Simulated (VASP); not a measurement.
Set up this calculation in VASP 6.6.1, as the native input.

| Item | Value |
| --- | --- |
| Task | single point |
| Functional | LDA |
| Potentials or basis | VASP PAW LDA potentials, release 64 (Ba_sv, Te) |
| Cutoff | 520 eV |
| k mesh | 9 × 9 × 9 |
| Occupations | methfessel-paxton, width 0.05 eV |
| Spin | no spin polarisation |
| Dipole correction | no |
| Further INCAR settings | ALGO = Normal; EDIFF = 1e-06; NBANDS = 15 |

The structure of BaTe lies in POSCAR:

```
BaTe
1.0
    0.0000000000      3.4100000000      3.4100000000
    3.4100000000      0.0000000000      3.4100000000
    3.4100000000      3.4100000000      0.0000000000
Ba Te
1 1
Direct
    0.0000000000      0.0000000000      0.0000000000
    0.5000000000      0.5000000000      0.5000000000
```

The input as run:

INCAR

```
  ALGO = Normal
  EDIFF = 1E-6
  ENCUT = 520
  ISIF = 2
  ISMEAR = 1
  LASPH = True
  LCHARG = False
  LREAL = False
  LWAVE = False
  NBANDS = 15
  NELM = 100
  PREC = Accurate
  SIGMA = 0.05
```

KPOINTS

```
k-points
0
Gamma
  9 9 9
```

Potentials or basis: VASP PAW LDA potentials, release 64 (Ba_sv, Te).

Command:

```console
$ cat potpaw_LDA.64/Ba_sv/POTCAR potpaw_LDA.64/Te/POTCAR > POTCAR
$ mpirun -np 1 vasp_std > vasp.out
```

Results of the run:

* Pressure: 1.2 GPa
* Band gap on the k mesh: 1.24 eV (least direct gap 1.62 eV)

Caveat: spin-orbit coupling is left out, which moves the levels of the heavy elements; an odd mesh through Γ misses points on the zone boundary, where band edges can lie.

Run time: 13 s on 1 thread of Intel(R) Xeon(R) 6975P-C (Granite Rapids), on a shared host, peak memory 0.19 GiB.
